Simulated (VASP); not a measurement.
# CdTe (F-43m) in VASP: vibrations by perturbation theory with PBE

Aim: the vibrations by perturbation theory of CdTe with PBE.

Everything below comes from runs of VASP 6.6.1. Logs are shortened: lines on timing, memory, paths and dates and some standing lists are left out, and cuts for length are marked.

**1. The cell of the first run**

Symmetry: F-43m, No. 216, cubic system. Conventional cell: a = 6.618 Å, b = 6.618 Å, c = 6.618 Å, α = 90.00°, β = 90.00°, γ = 90.00°. Within 3.8 Å of Cd (site symmetry -43m) lie 4 Te at 2.87 Å. Within 3.8 Å of Te (site symmetry -43m) lie 4 Cd at 2.87 Å.

**2. Vibrations by perturbation theory, PBE**

The input, INCAR:

```
SYSTEM = CdTe
PREC = Accurate ; ENCUT = 500
EDIFF = 1E-8 ; ISMEAR = 0
SIGMA = 0.01 ; LREAL = .FALSE.
LASPH = .TRUE. ; NELM = 120
ALGO = Normal ; ISIF = 2
LWAVE = .FALSE. ; LCHARG = .FALSE.
GGA = PE ; IBRION = 8
NSW = 1 ; GGA_COMPAT = .FALSE.
```

The input, KPOINTS:

```
regular mesh
0
G
  8 8 8
  0 0 0
```

The input, POSCAR:

```
CdTe
1.0
    0.0000000000      3.3091880231      3.3091880231
    3.3091880231      0.0000000000      3.3091880231
    3.3091880231      3.3091880231      0.0000000000
Cd Te
1 1
Direct
    0.0000000000      0.0000000000      0.0000000000
    0.7500000000      0.7500000000      0.7500000000
```

Potentials or basis: VASP PAW PBE potentials, release 64 (Cd, Te).

Launch:

```console
$ cat potpaw_PBE.64/Cd/POTCAR potpaw_PBE.64/Te/POTCAR > POTCAR
$ mpirun -np 1 vasp_std > vasp.out
```

OUTCAR:

```text
SYSTEM = CdTe
   PREC = Accurate
   ENCUT = 500
   EDIFF = 1E-8
   ISMEAR = 0
   LREAL = .FALSE.
   LASPH = .TRUE.
   NELM = 120
   ISIF = 2
   GGA = PE
   IBRION = 8
   NSW = 1

 ion  position               nearest neighbor table
   1  0.000  0.000  0.000-   2 2.87   2 2.87   2 2.87   2 2.87
   2  0.750  0.750  0.750-   1 2.87   1 2.87   1 2.87   1 2.87

  LATTYP: Found a face centered cubic cell.
 ALAT       =     6.6183760462

  Lattice vectors:

 A1 = (   0.0000000000,   3.3091880231,   3.3091880231)
 A2 = (   3.3091880231,   0.0000000000,   3.3091880231)
 A3 = (   3.3091880231,   3.3091880231,   0.0000000000)

Analysis of symmetry for initial positions (statically):
=====================================================================
 Subroutine PRICEL returns:
 Original cell was already a primitive cell.

 Routine SETGRP: Setting up the symmetry group for a
 face centered cubic supercell.

 Subroutine GETGRP returns: Found 24 space group operations
 (whereof 24 operations were pure point group operations)
 out of a pool of 48 trial point group operations.

The static configuration has the point symmetry T_d .

Analysis of symmetry for dynamics (positions and initial velocities):
=====================================================================
 Subroutine PRICEL returns:
 Original cell was already a primitive cell.

 Routine SETGRP: Setting up the symmetry group for a
 face centered cubic supercell.

 Subroutine GETGRP returns: Found 24 space group operations
 (whereof 24 operations were pure point group operations)
 out of a pool of 48 trial point group operations.

The dynamic configuration has the point symmetry T_d .

 Subroutine INISYM returns: Found 24 space group operations
 (whereof 24 operations are pure point group operations),
 and found     1 'primitive' translations

----------------------------------------------------------------------------------------

                                     Primitive cell

  volume of cell :      72.4760

  direct lattice vectors                    reciprocal lattice vectors
     0.000000000  3.309188023  3.309188023    -0.151094467  0.151094467  0.151094467
     3.309188023  0.000000000  3.309188023     0.151094467 -0.151094467  0.151094467
     3.309188023  3.309188023  0.000000000     0.151094467  0.151094467 -0.151094467

  length of vectors
     4.679898583  4.679898583  4.679898583     0.261703293  0.261703293  0.261703293

  position of ions in fractional coordinates (direct lattice)
     0.000000000  0.000000000  0.000000000
     0.750000000  0.750000000  0.750000000

  ion indices of the primitive-cell ions
   primitive index   ion index
                 1           1
                 2           2

----------------------------------------------------------------------------------------

 KPOINTS: regular mesh

Automatic generation of k-mesh.
 Grid dimensions read from file:
 generate k-points for:    8    8    8

 Generating k-lattice:

  Cartesian coordinates                     Fractional coordinates (reciprocal lattice)
    -0.018886808  0.018886808  0.018886808     0.125000000  0.000000000  0.000000000
     0.018886808 -0.018886808  0.018886808     0.000000000  0.125000000  0.000000000
     0.018886808  0.018886808 -0.018886808     0.000000000  0.000000000  0.125000000

  Length of vectors
     0.032712912  0.032712912  0.032712912

  Shift w.r.t. Gamma in fractional coordinates (k-lattice)
     0.000000000  0.000000000  0.000000000
[... 84 lines left out ...]
  energy-cutoff  :      500.00
  volume of cell :       72.48
 maximum number of plane-waves:      1862
 NGX is ok and might be reduce to    36

--------------------------------------- Ionic step        1  -------------------------------------------

 number of electron      18.0000006 magnetization

 Free energy of the ion-electron system (eV)
  ---------------------------------------------------
  ext. energy  EPLUGINS =         0.00000000
  ---------------------------------------------------
  free energy    TOTEN  =        -4.81203847 eV

  energy without entropy =       -4.81203847  energy(sigma->0) =       -4.81203847

 E-fermi :   1.8756     XC(G=0):  -8.3084

 val. band max:        1.7968998657   @ k =   0.0000   0.0000   0.0000
 cond. band min:       2.3793411577   @ k =   0.0000   0.0000   0.0000
 fundamental gap:      0.5824412921
 Fermi energy:         1.8755739570

 k-point     1 :       0.0000    0.0000    0.0000
  band No.  band energies     occupation
      1      -9.0365      2.00000
      2      -6.2929      2.00000
      3      -6.2929      2.00000
      4      -6.2929      2.00000
      5      -6.0762      2.00000
      6      -6.0762      2.00000
      7       1.7969      2.00000
      8       1.7969      2.00000
      9       1.7969      2.00000
     10       2.3793      0.00000
     11       6.4359      0.00000
     12       6.4359      0.00000
     13       6.4359      0.00000
[... 354 lines left out ...]
  band No.  band energies     occupation
      1      -8.6454      2.00000
      2      -6.2190      2.00000
      3      -6.2092      2.00000
      4      -6.0881      2.00000
      5      -6.0711      2.00000
      6      -5.6917      2.00000
      7      -2.1257      2.00000
      8      -0.0607      2.00000
      9       0.6758      2.00000
     10       4.8903      0.00000
     11       6.4563      0.00000
     12       7.6791      0.00000
     13       8.8165      0.00000

 [... further k-points ...]

------------------------ aborting loop because EDIFF is reached ----------------------------------------

  FORCE on cell =-STRESS in cart. coord.  units (eV):
  Direction    XX          YY          ZZ          XY          YZ          ZX
  --------------------------------------------------------------------------------------
  -------------------------------------------------------------------------------------
  Total        0.0459035      0.0459035      0.0459035      0.0000000     -0.0000000     -0.0000000
  in kB        1.0147573      1.0147573      1.0147573      0.0000000     -0.0000000     -0.0000000
  external PRESSURE =       1.0147573 kB  Pullay stress =       0.0000000 kB

 VOLUME and BASIS-vectors are now :
 -----------------------------------------------------------------------------
  energy-cutoff  :      500.00
  volume of cell :       72.48
      direct lattice vectors                 reciprocal lattice vectors
     0.000000000  3.309188023  3.309188023    -0.151094467  0.151094467  0.151094467
     3.309188023  0.000000000  3.309188023     0.151094467 -0.151094467  0.151094467
     3.309188023  3.309188023  0.000000000     0.151094467  0.151094467 -0.151094467

 POSITION                                       TOTAL-FORCE (eV/Angst)
 -----------------------------------------------------------------------------------
      0.00000      0.00000      0.00000        -0.000000      0.000000      0.000000
      4.96378      4.96378      4.96378         0.000000     -0.000000     -0.000000
 -----------------------------------------------------------------------------------
    total drift:                               -0.000000     -0.000000      0.000000

  FREE ENERGIE OF THE ION-ELECTRON SYSTEM (eV)
  ---------------------------------------------------
  free  energy   TOTEN  =        -4.8120384730 eV

  energy  without entropy=       -4.8120384730  energy(sigma->0) =       -4.81203847

[... ionic steps 2 to 3 ...]

--------------------------------------- Ionic step        4  -------------------------------------------

------------------------ aborting loop because EDIFF is reached ----------------------------------------

[... ionic steps 5 to 6 ...]

--------------------------------------- Ionic step        7  -------------------------------------------

 Free energy of the ion-electron system (eV)
  ---------------------------------------------------
  ---------------------------------------------------
  free energy    TOTEN  =        -0.04921867 eV

  energy without entropy =       -0.04921867

------------------------ aborting loop because EDIFF is reached ----------------------------------------

 INTERNAL STRAIN TENSOR  FOR ION    2  DIRECTION 1   (eV/Angst):
 -----------------------------------------------------------------------------
    -0.00552  0.00000  0.00000
     0.00000  0.00522  4.43304
     0.00000  4.43304  0.00522

 INTERNAL STRAIN TENSOR FOR ION    2 for displacements in x,y,z  (eV/Angst):
          X           Y           Z          XY          YZ          ZX
  --------------------------------------------------------------------------------
  x    -0.00000     0.00000     0.00000     0.00000     4.43304     0.00000
  y     0.00000     0.00000     0.00000     0.00000     0.00000     4.43304
  z     0.00000     0.00000    -0.00000     4.43304     0.00000     0.00000

 SECOND DERIVATIVES (NOT SYMMETRIZED)
 ------------------------------------
               1X          1Y          1Z          2X          2Y          2Z
  1X    -3.806010    0.000000    0.000000    3.806010    0.000000    0.000000
  1Y     0.000000   -3.806010    0.000000    0.000000    3.806010    0.000000
  1Z     0.000000    0.000000   -3.806010    0.000000    0.000000    3.806010
  2X     3.787259    0.000000    0.000000   -3.787259    0.000000    0.000000
  2Y     0.000000    3.787259    0.000000    0.000000   -3.787259    0.000000
  2Z     0.000000    0.000000    3.787259    0.000000    0.000000   -3.787259

 Eigenvectors and eigenvalues of the dynamical matrix
 ----------------------------------------------------

   1 f  =    3.940671 THz    24.759967 2PiTHz  131.446642 cm-1    16.297299 meV
             X         Y         Z           dx          dy          dz
      0.000000  0.000000  0.000000     0.000000    0.729981    0.000000
      4.963782  4.963782  4.963782     0.000000   -0.683468    0.000000
[... 21 lines left out ...]
   6 f/i=    0.004855 THz     0.030506 2PiTHz    0.161950 cm-1     0.020079 meV
             X         Y         Z           dx          dy          dz
      0.000000  0.000000  0.000000     0.000000    0.000000   -0.683468
      4.963782  4.963782  4.963782     0.000000    0.000000   -0.729981

--------------------------------------------------------------------------------------------------------

 ELASTIC MODULI CONTR FROM IONIC RELAXATION (kBar)
 Direction    XX          YY          ZZ          XY          YZ          ZX
 --------------------------------------------------------------------------------
 XX          -0.0000      0.0000      0.0000      0.0000      0.0000      0.0000
 YY           0.0000     -0.0000      0.0000      0.0000      0.0000     -0.0000
 ZZ           0.0000      0.0000     -0.0000      0.0000      0.0000      0.0000
 XY           0.0000      0.0000      0.0000   -120.1270      0.0000      0.0000
 YZ           0.0000      0.0000      0.0000      0.0000   -120.1270      0.0000
 ZX           0.0000     -0.0000      0.0000      0.0000      0.0000   -120.1270
 --------------------------------------------------------------------------------
```

It took 3.9 min on 1 thread of Intel Xeon (Emerald Rapids), shared host; peak memory 0.39 GiB.

What came out:

| Quantity | Value |
| --- | --- |
| Highest phonon frequency at Γ, LO-TO splitting left out | 131 cm⁻¹ |

Phonon frequencies in cm⁻¹ (negative: imaginary):
| q point | frequencies |
| --- | --- |
| (0.000, 0.000, 0.000) | 0 0 0 131 131 131 |

Caveat: spin-orbit coupling is left out, which moves the levels of the heavy elements.
